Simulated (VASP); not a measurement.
# PtS2 in VASP: settings compared, part 2 of 2

VASP 6.6.1. Earlier steps stand in the parts before.

## (3) Single point, r2SCAN

Input file POSCAR:

```
PtS2
1.0
    3.5380032266      0.0000000000      0.0000000000
   -1.7690016133      3.0640006729      0.0000000000
    0.0000000000      0.0000000000     29.6849614792
Pt S
1 2
Direct
    0.0000000000      0.0000000000      0.3031838194
    0.3333333333      0.6666666667      0.3449445073
    0.6666666667      0.3333333333      0.2614231315
```

Input file INCAR.step1:

```
ALGO     = Normal         # electronic algorithm
DIPOL    = 0.5 0.5 0.303
EDIFF    = 1E-5           # SCF threshold, eV
ENCUT    = 440            # plane-wave cutoff, eV
GGA      = PE             # functional
GGA_COMPAT= F            
IDIPOL   = 3            
ISMEAR   = 0              # smearing method
LASPH    = T              # aspherical terms in the spheres
LCHARG   = F              # write CHGCAR
LDIPOL   = T            
LREAL    = F              # projectors in reciprocal space
LWAVE    = T              # write WAVECAR
NBANDS   = 18             # bands
NELM     = 120            # most SCF steps
NELMDL   = -8           
PREC     = Accurate       # precision mode
SIGMA    = 0.01           # smearing width, eV
```

Input file INCAR.step2:

```
ALGO     = Normal         # electronic algorithm
DIPOL    = 0.5 0.5 0.303
EDIFF    = 1E-6           # SCF threshold, eV
ENCUT    = 440            # plane-wave cutoff, eV
GGA_COMPAT= F            
IDIPOL   = 3            
ISIF     = 2              # what is computed and relaxed
ISMEAR   = 0              # smearing method
ISTART   = 1            
LASPH    = T              # aspherical terms in the spheres
LCHARG   = T              # write CHGCAR
LDIPOL   = T            
LELF     = T              # ELF
LMIXTAU  = T            
LREAL    = F              # projectors in reciprocal space
LVACPOTAV= T            
LVHAR    = T            
LWAVE    = F              # write WAVECAR
METAGGA  = R2SCAN         # meta-GGA
NBANDS   = 18             # bands
NELM     = 120            # most SCF steps
PREC     = Accurate       # precision mode
SIGMA    = 0.01           # smearing width, eV
```

Input file KPOINTS:

```
k-points
0
Gamma
  6 6 1
```

Potentials or basis: VASP PAW PBE potentials, release 64 (Pt, S).

On the command line:

```bash
> cat potpaw_PBE.64/Pt/POTCAR potpaw_PBE.64/S/POTCAR > POTCAR
> cp INCAR.step1 INCAR
> mpirun -np 1 vasp_std > vasp.out
> cp INCAR.step2 INCAR
> mpirun -np 1 vasp_std > vasp.out
```

OUTCAR:

```text
EDIFF = 1E-6
   ENCUT = 440
   ISIF = 2
   ISMEAR = 0
   ISTART = 1
   LASPH = T
   LREAL = F
   METAGGA = R2SCAN
   NELM = 120
   PREC = Accurate

 ion  position               nearest neighbor table
   1  0.000  0.000  0.303-   3 2.39   2 2.39   3 2.39   2 2.39   3 2.39   2 2.39
   2  0.333  0.667  0.345-   1 2.39   1 2.39   1 2.39
   3  0.667  0.333  0.261-   1 2.39   1 2.39   1 2.39

  LATTYP: Found a hexagonal cell.
 ALAT       =     3.5380032266
 C/A-ratio  =     8.3903149822

  Lattice vectors:

[... 327 lines left out ...]
  Direction    XX          YY          ZZ          XY          YZ          ZX
  --------------------------------------------------------------------------------------
  -------------------------------------------------------------------------------------
  Total       -0.0129938     -0.0129938     -0.0533890      0.0000000     -0.0000000      0.0000000
  in kB       -0.0646939     -0.0646939     -0.2658144      0.0000000     -0.0000000      0.0000000
  external PRESSURE =      -0.1317341 kB  Pullay stress =       0.0000000 kB

 VOLUME and BASIS-vectors are now :
 -----------------------------------------------------------------------------
  energy-cutoff  :      440.00
  volume of cell :      321.80
      direct lattice vectors                 reciprocal lattice vectors
     3.538003227  0.000000000  0.000000000     0.282645305  0.163185343  0.000000000
    -1.769001613  3.064000673  0.000000000     0.000000000  0.326370686  0.000000000
     0.000000000  0.000000000 29.684961479     0.000000000  0.000000000  0.033687091

 POSITION                                       TOTAL-FORCE (eV/Angst)
 -----------------------------------------------------------------------------------
      0.00000      0.00000      9.00000         0.000000     -0.000000      0.000000
     -0.00000      2.04267     10.23966        -0.000000      0.000000     -0.012904
      1.76900      1.02133      7.76034        -0.000000     -0.000000      0.012904
 -----------------------------------------------------------------------------------
    total drift:                                0.000001     -0.000001     -0.000066

  FREE ENERGIE OF THE ION-ELECTRON SYSTEM (eV)
  ---------------------------------------------------
  free  energy   TOTEN  =       -68.8264700377 eV

  energy  without entropy=      -68.8264700377  energy(sigma->0) =      -68.82647004

 vacuum level on the upper side and lower side of the slab         2.084         2.084
```

OSZICAR.step1:

```text
N       E                     dE             d eps       ncg     rms          rms(c)
DAV:   1     0.167264656231E+03    0.16726E+03   -0.63702E+03   252   0.752E+02
DAV:   2     0.387509966735E+01   -0.16339E+03   -0.14953E+03   380   0.158E+02
DAV:   3    -0.163082661410E+02   -0.20183E+02   -0.19370E+02   308   0.667E+01
DAV:   4    -0.168162005350E+02   -0.50793E+00   -0.50604E+00   376   0.118E+01
DAV:   5    -0.168265144634E+02   -0.10314E-01   -0.10311E-01   342   0.173E+00
DAV:   6    -0.168267874587E+02   -0.27300E-03   -0.27298E-03   348   0.286E-01
DAV:   7    -0.168267985018E+02   -0.11043E-04   -0.11043E-04   350   0.511E-02
DAV:   8    -0.168267990411E+02   -0.53929E-06   -0.53929E-06   310   0.109E-02    0.177E+01
DAV:   9    -0.156932023492E+02    0.11336E+01   -0.73418E+00   274   0.237E+01    0.115E+01
DAV:  10    -0.155227678023E+02    0.17043E+00   -0.20250E+00   274   0.133E+01    0.453E+00
DAV:  11    -0.154560247818E+02    0.66743E-01   -0.14147E-01   300   0.360E+00    0.961E-01
DAV:  12    -0.154512498914E+02    0.47749E-02   -0.31974E-02   300   0.144E+00    0.250E-01
DAV:  13    -0.154514645790E+02   -0.21469E-03   -0.21281E-03   320   0.302E-01    0.284E-01
DAV:  14    -0.154514730106E+02   -0.84317E-05   -0.25144E-05   370   0.362E-02
   1 F= -.15451473E+02 E0= -.15451473E+02  d E =-.639214E-12
```

Run time: 5.9 min. Hardware: 1 thread of AMD EPYC 7R43 (Zen 3), shared host; peak memory 0.36 GiB.

Results:

```yaml
Free_energy: -68.8265 eV
Largest_force: 0.013 eV/Å
Band_gap_on_the_k_mesh: 2.32 eV, indirect (least direct gap 2.33 eV)
Ionisation_potential_of_the_upper_face: 6.64 eV
```

Forces in eV/Å, atoms in the order of the input:
```
Pt   0.000  0.000  0.000
S    0.000  0.000 -0.013
S    0.000  0.000  0.013
```

Levels at points of the mesh, in eV from the valence-band top:
```csv
k point,band 8,band 9,band 10,band 11,band 12,band 13,band 14,band 15
"(0.00, 0.00, 0.00)",-0.84,-0.68,-0.22,-0.22,3.49,3.49,6.23,6.45
"(0.50, 0.00, 0.00)",-2.22,-2.01,-1.75,-1.45,3.14,3.26,6.00,7.38
```

Caveat: the PAW data sets were made with another functional, which shifts forces and pressure a little; spin-orbit coupling is left out, which moves the levels of the heavy elements.

## (4) Single point, PBE, non-collinear spin, zero start, spin-orbit coupling

Input file INCAR:

```
SYSTEM = PtS2
PREC = Accurate
ENCUT = 400
EDIFF = 1E-6
ISMEAR = 0
SIGMA = 0.01
LREAL = .FALSE.
LASPH = .TRUE.
NELM = 200
ALGO = Normal
ISIF = 2
LWAVE = .FALSE.
LCHARG = .FALSE.
MAGMOM = 0 0 0 0 0 0 0 0 0
LORBIT = 11
LSORBIT = .TRUE.
GGA_COMPAT = .FALSE.
LORBMOM = .TRUE.
LMAXMIX = 4
LDIPOL = .TRUE.
IDIPOL = 3
DIPOL = 0.5 0.5 0.303
GGA = PE
NBANDS = 35
NELMDL = -8
```

Input file KPOINTS:

```
Automatic mesh
0
G
  6 6 1
  0 0 0
```

POSCAR is that of step 3.

On the command line:

```bash
> cat potpaw_PBE.64/Pt/POTCAR potpaw_PBE.64/S/POTCAR > POTCAR
> mpirun -np 1 vasp_ncl > vasp.out
```

Wall time 4.7 min (1 thread of AMD EPYC 7R43 (Zen 3), shared host); peak memory 0.75 GiB.

It converged, with:

- Free energy: -15.8389 eV
- Largest force: 0.117 eV/Å
- Net moment: 0.00 μB per cell
- Valence electrons inside the program's atomic spheres: Pt 9.45; S 3.64

Forces on the atoms (eV/Å):
```
Pt   0.000  0.000  0.000
S    0.000  0.000  0.117
S    0.000  0.000 -0.117
```

Moments on the atoms (μB; x, y, z):
```
Pt  0.00 0.00 0.00
S   0.00 0.00 0.00
S   0.00 0.00 0.00
```

## (5) Summary

| level | spin | cutoff (eV) | gap on the mesh (eV) | largest force (eV/Å) |
| --- | --- | --- | --- | --- |
| PBE | off | 400 | 2.09 | 0.08 |
| r2SCAN | off | 440 | 2.32 | 0.01 |
| PBE | non-collinear, zero start, SOC | 400 | - | 0.12 |

Alike in all rows: task single point; potentials or basis VASP PAW PBE potentials, release 64 (Pt, S); cell as given; k mesh 6 × 6 × 1; smearing gaussian 0.01 eV.

Caveats: spin-orbit coupling is left out, which moves the levels of the heavy elements (some runs); the PAW data sets were made with another functional, which shifts forces and pressure a little (some runs).

Absolute energies hang on the potentials; compare differences alone.
